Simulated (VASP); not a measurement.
A run of VASP 6.6.1:

The input INCAR:

```
SYSTEM = Li
PREC     = Accurate       ! precision mode
ENCUT    = 520            ! plane-wave cutoff, eV
EDIFF    = 1E-6           ! SCF threshold, eV
ISMEAR   = 0              ! smearing method
SIGMA    = 0.05           ! smearing width, eV
LREAL    = Auto         
LASPH    = .True.         ! aspherical terms in the spheres
NELM     = 60             ! most SCF steps
ALGO     = Normal         ! electronic algorithm
ISIF     = 2              ! what is computed and relaxed
LWAVE    = .False.        ! write WAVECAR
LCHARG   = .False.        ! write CHGCAR
GGA      = PE             ! functional
IVDW     = 12             ! dispersion correction
NBANDS   = 40             ! bands
```

Contents of KPOINTS:

```
regular mesh
0
Gamma
  3 3 3
  0 0 0
```

POSCAR

```
Li
1.0
    6.9800000000      0.0000000000      0.0000000000
    0.0000000000      6.9800000000      0.0000000000
    0.0000000000      0.0000000000      6.9800000000
Li
17
Direct
    0.0021286533     -0.0193240688      0.0164676218
    0.4589008596     -0.0005921203      0.0297442693
   -0.0376421203      0.5617740688     -0.1103666189
   -0.0222328080     -0.0069021490      0.4877222063
    0.3166683381      0.2054806590      0.3644929799
    0.4730542980      0.4987939828     -0.0075263610
    0.5505710602     -0.0493679083      0.4717422636
    0.7289244986      0.2541872493      0.2281005731
   -0.0215575931      0.4873810888      0.5013610315
    0.2409124642      0.7264851003      0.2609184814
    0.2440597421      0.2294061605      0.7525034384
    0.5208656160      0.5082510029      0.5238641834
    0.7569446991      0.7087796562      0.2212524355
    0.7348623209      0.2293446991      0.7638290831
    0.2573863897      0.7744038682      0.7209379656
    0.7045378223      0.7942703438      0.7767319484
    0.1031134670      0.3487217765      0.1284202006
```

Potentials or basis: VASP PAW PBE potentials, release 64 (Li_sv).

Command:

```console
$ cat potpaw_PBE.64/Li_sv/POTCAR > POTCAR
$ mpirun -np 1 vasp_std > vasp.out
```

Hardware: 1 thread of AMD EPYC 7571, with other jobs on the host.

How long does it take, and how much memory?

Wall time 12 min on 1 thread of AMD EPYC 7571 (shared host), peak memory 0.37 GiB. Counts: scf iterations 15, k points 14.
